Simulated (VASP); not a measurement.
Wanted: the native input for a VASP 6.6.1 run.

```
Task                   : relaxation of cell and atoms
Functional             : PBE
Potentials or basis    : VASP PAW PBE potentials, release 64 (Be, Sn_d, C)
Cutoff                 : 600 eV
k mesh                 : 10 × 10 × 6
Occupations            : gaussian, width 0.1 eV
Spin                   : no spin polarisation
Dipole correction      : no
Further INCAR settings : ALGO = Normal; EDIFF = 1e-07; IBRION = 2; EDIFFG = -0.01; NSW = 100; ISIF = 3
```

The structure of BeSnC lies in POSCAR:

```
BeSnC
1.0
    3.6485912905      0.0000000000      0.0000000000
    0.0000000000      3.6485912905      0.0000000000
    0.0000000000      0.0000000000      6.8982766581
Be Sn C
2 2 2
Direct
    0.5000000000      0.0000000000      0.0296201438
    0.0000000000      0.5000000000      0.9703798562
    0.5000000000      0.0000000000      0.6408669654
    0.0000000000      0.5000000000      0.3591330346
    0.0000000000      0.0000000000      0.0000000000
    0.5000000000      0.5000000000      0.0000000000
```

These files were run (other wordings do the same):

INCAR

```
PREC     = Accurate       # precision mode
ENCUT    = 600            # plane-wave cutoff, eV
EDIFF    = 1E-7           # SCF threshold, eV
ISMEAR   = 0              # smearing method
SIGMA    = 0.1            # smearing width, eV
LREAL    = F              # projectors in reciprocal space
LASPH    = T              # aspherical terms in the spheres
NELM     = 100            # most SCF steps
ALGO     = Normal         # electronic algorithm
ISIF     = 3              # what is computed and relaxed
LWAVE    = F              # write WAVECAR
LCHARG   = F              # write CHGCAR
GGA      = PE             # functional
IBRION   = 2              # ionic algorithm
NSW      = 100            # ionic steps
EDIFFG   = -0.01          # ionic threshold
```

KPOINTS

```
regular mesh
0
Gamma
  10 10 6
```

Potentials or basis: VASP PAW PBE potentials, release 64 (Be, Sn_d, C).

Launch:

```console
$ cat potpaw_PBE.64/Be/POTCAR potpaw_PBE.64/Sn_d/POTCAR potpaw_PBE.64/C/POTCAR > POTCAR
$ mpirun -np 1 vasp_std > vasp.out
```

It gave:

```
Relaxed volume                        : 16.01 Å³/atom
Relaxed cell                          : a = 3.612 Å, b = 3.612 Å, c = 7.361 Å, α = 90.00°, β = 90.00°, γ = 90.00°
Space group after relaxing (to 0.1 Å) : P4/nmm (No. 129)
Energy gained by relaxing             : 6.8 meV/atom
Ionic steps                           : 19
Pressure after relaxing               : 0.0 GPa
Largest force after relaxing          : 0.003 eV/Å
Band gap on the k mesh                : zero (bands 20 and 21 overlap by 1.95 eV)
```

Caveat: spin-orbit coupling is left out, which moves the levels of the heavy elements.

Wall time 53 min on 1 thread of Oxide Virtual Turin-like Processor (shared host), peak memory 0.35 GiB.
